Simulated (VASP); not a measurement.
# Mg4C in VASP: notebook, part 2 of 2

VASP 6.6.1. Earlier steps stand in the parts before.

## Step 4: Single point, LDA

Input file INCAR:

```
ALGO = Normal
DIPOL = 0.5 0.5 0.386
EDIFF = 1E-7
ENCUT = 520
IDIPOL = 3
ISIF = 2
ISMEAR = 0
LASPH = True
LCHARG = True
LDIPOL = True
LELF = True
LREAL = False
LVACPOTAV = True
LVHAR = True
LWAVE = False
NBANDS = 14
NELM = 80
PREC = Accurate
SIGMA = 0.1
```

Input file KPOINTS:

```
k-points
0
Gamma
  9 9 1
```

Input file POSCAR:

```
Mg4C
1.0
    3.1466128692      0.0000000000      0.0000000000
   -1.5733064346      2.7250466806      0.0000000000
    0.0000000000      0.0000000000     23.0605951812
Mg C
4 1
Direct
    0.6666666667      0.3333333333      0.1734560608
    0.3333333333      0.6666666666      0.2827092830
    0.6666666667      0.3333333333      0.3902185408
    0.3333333333      0.6666666666      0.5013138252
    0.6666666667      0.8333333333      0.5813865121
```

Potentials or basis: VASP PAW LDA potentials, release 64 (Mg, C).

The run is started by

```console
cat potpaw_LDA.64/Mg/POTCAR potpaw_LDA.64/C/POTCAR > POTCAR
mpirun -np 1 vasp_std > vasp.out
```

OUTCAR:

```text
EDIFF = 1E-7
   ENCUT = 520
   ISIF = 2
   ISMEAR = 0
   LASPH = True
   LREAL = False
   NELM = 80
   PREC = Accurate

 ion  position               nearest neighbor table
   1  0.667  0.333  0.173-   2 3.11   2 3.11   2 3.11
   2  0.333  0.667  0.283-   3 3.07   3 3.07   3 3.07   1 3.11   1 3.11   1 3.11
   3  0.667  0.333  0.390-   2 3.07   2 3.07   2 3.07   4 3.14   4 3.14   4 3.14
   4  0.333  0.667  0.501-   5 2.06   3 3.14   3 3.14   3 3.14
   5  0.667  0.833  0.581-   4 2.06

  LATTYP: Found a hexagonal cell.
 ALAT       =     3.1466128692
 C/A-ratio  =     7.3287042734

  Lattice vectors:

 A1 = (   3.1466128692,   0.0000000000,   0.0000000000)
 A2 = (  -1.5733064346,   2.7250466806,   0.0000000000)
 A3 = (   0.0000000000,   0.0000000000,  23.0605951812)

Analysis of symmetry for initial positions (statically):
=====================================================================
 Subroutine PRICEL returns:
 Original cell was already a primitive cell.

 Routine SETGRP: Setting up the symmetry group for a
 hexagonal supercell.

 Subroutine GETGRP returns: Found  2 space group operations
 (whereof  2 operations were pure point group operations)
[... 187 lines left out ...]
      8       0.5781      0.00000
      9       0.6735      0.00000
     10       1.3824      0.00000
     11       2.7744      0.00000
     12       4.2835      0.00000
     13       5.3506      0.00000
     14       6.2311      0.00000
[... 377 lines left out ...]
      1      -9.3537      2.00000
      2      -3.8438      2.00000
      3      -3.3704      2.00000
      4      -2.7345      2.00000
      5      -1.8735      1.99924
      6      -1.7056      1.67821
      7      -1.5939      0.55603
      8      -0.9981      0.00000
      9      -0.4607      0.00000
     10       0.3077      0.00000
     11       0.7474      0.00000
     12       1.2623      0.00000
     13       1.7358      0.00000
     14       2.8468      0.00000

 [... further k-points ...]
[... 5 lines left out ...]
  --------------------------------------------------------------------------------------
  -------------------------------------------------------------------------------------
  Total       -2.8177429     -3.2357031      0.4434707      0.3619641      0.9699064      1.6799275
  in kB      -22.8309602    -26.2175120      3.5932523      2.9328399      7.8587352     13.6117309
  external PRESSURE =     -15.1517399 kB  Pullay stress =       0.0000000 kB

 VOLUME and BASIS-vectors are now :
 -----------------------------------------------------------------------------
  energy-cutoff  :      520.00
  volume of cell :      197.74
      direct lattice vectors                 reciprocal lattice vectors
     3.146612869  0.000000000  0.000000000     0.317802044  0.183483095  0.000000000
    -1.573306435  2.725046681  0.000000000     0.000000000  0.366966191  0.000000000
     0.000000000  0.000000000 23.060595181     0.000000000  0.000000000  0.043364015

 POSITION                                       TOTAL-FORCE (eV/Angst)
 -----------------------------------------------------------------------------------
      1.57331      0.90835      4.00000         0.003216      0.001857     -0.061351
     -0.00000      1.81670      6.51944        -0.013496     -0.007792     -0.006338
      1.57331      0.90835      8.99867         0.005165      0.002982      0.025082
     -0.00000      1.81670     11.56060        -0.887612     -0.512463      0.038931
      0.78665      2.27087     13.40712         0.892728      0.515417      0.003676
 -----------------------------------------------------------------------------------
    total drift:                                0.000035      0.000021     -0.000151

  FREE ENERGIE OF THE ION-ELECTRON SYSTEM (eV)
  ---------------------------------------------------
  free  energy   TOTEN  =       -10.7075360079 eV

  energy  without entropy=      -10.6833854444  energy(sigma->0) =      -10.69546073

 vacuum level on the upper side and lower side of the slab         5.721         2.304
```

stdout:

```text
POSCAR found type information on POSCAR MgC
 POSCAR found :  2 types and       5 ions
 scaLAPACK will be used
 LDA part: xc-table for (Slater(with rela. corr.)+CA(PZ))
 , standard interpolation
 POSCAR, INCAR and KPOINTS ok, starting setup
 FFT: planning ... GRIDC
 FFT: planning ... GRID_SOFT
 FFT: planning ... GRID
 WAVECAR not read
 entering main loop
 -----------------------------------------------------------------------------
|                                                                             |
|           W    W    AA    RRRRR   N    N  II  N    N   GGGG   !!!           |
|           W    W   A  A   R    R  NN   N  II  NN   N  G    G  !!!           |
|           W    W  A    A  R    R  N N  N  II  N N  N  G       !!!           |
|           W WW W  AAAAAA  RRRRR   N  N N  II  N  N N  G  GGG   !            |
|           WW  WW  A    A  R   R   N   NN  II  N   NN  G    G                |
|           W    W  A    A  R    R  N    N  II  N    N   GGGG   !!!           |
|                                                                             |
|     Did not find any points to average over, which means that no vacuum     |
|     field-free region was found. Please increase the size of  your cell     |
|     in the dimension of the dipole correction to obtain accurate            |
|     workfunction values.                                                    |
|                                                                             |
 -----------------------------------------------------------------------------
```

It took 3.4 min on 1 thread of AMD EPYC 7R13, shared host; peak memory 0.28 GiB.

What came out:

| Item | Value |
| --- | --- |
| Free energy | -10.7075 eV |
| Largest force | 1.031 eV/Å |
| Band gap on the k mesh | zero (bands 6 and 7 overlap by 0.02 eV) |

Forces in eV/Å, atoms in the order of the input:
```
Mg   0.003  0.002 -0.061
Mg  -0.013 -0.008 -0.006
Mg   0.005  0.003  0.025
Mg  -0.888 -0.512  0.039
C    0.893  0.515  0.004
```

Levels at points of the mesh, in eV from the Fermi level:
| k point | band 4 | band 5 | band 6 | band 7 | band 8 | band 9 |
| --- | --- | --- | --- | --- | --- | --- |
| (0.00, 0.00, 0.00) | -4.23 | -2.35 | -0.91 | 1.06 | 2.21 | 2.31 |

## Step 5: Overview

| cell | gap on the mesh (eV) | largest force (eV/Å) |
| --- | --- | --- |
| as given, atomic positions A | none | 0.07 |
| as given, atomic positions B | 0.04 | 1.09 |
| as given, atomic positions C | none | 1.03 |

Alike in all rows: task single point; level LDA; potentials or basis VASP PAW LDA potentials, release 64 (Mg, C); no spin polarisation; k mesh 9 × 9 × 1; cutoff (eV) 520; smearing gaussian 0.1 eV.

Caveats: the smearing spreads over this small gap (at least some runs).

Total energies depend on the potentials used, so only differences within one code and one set of settings carry meaning.
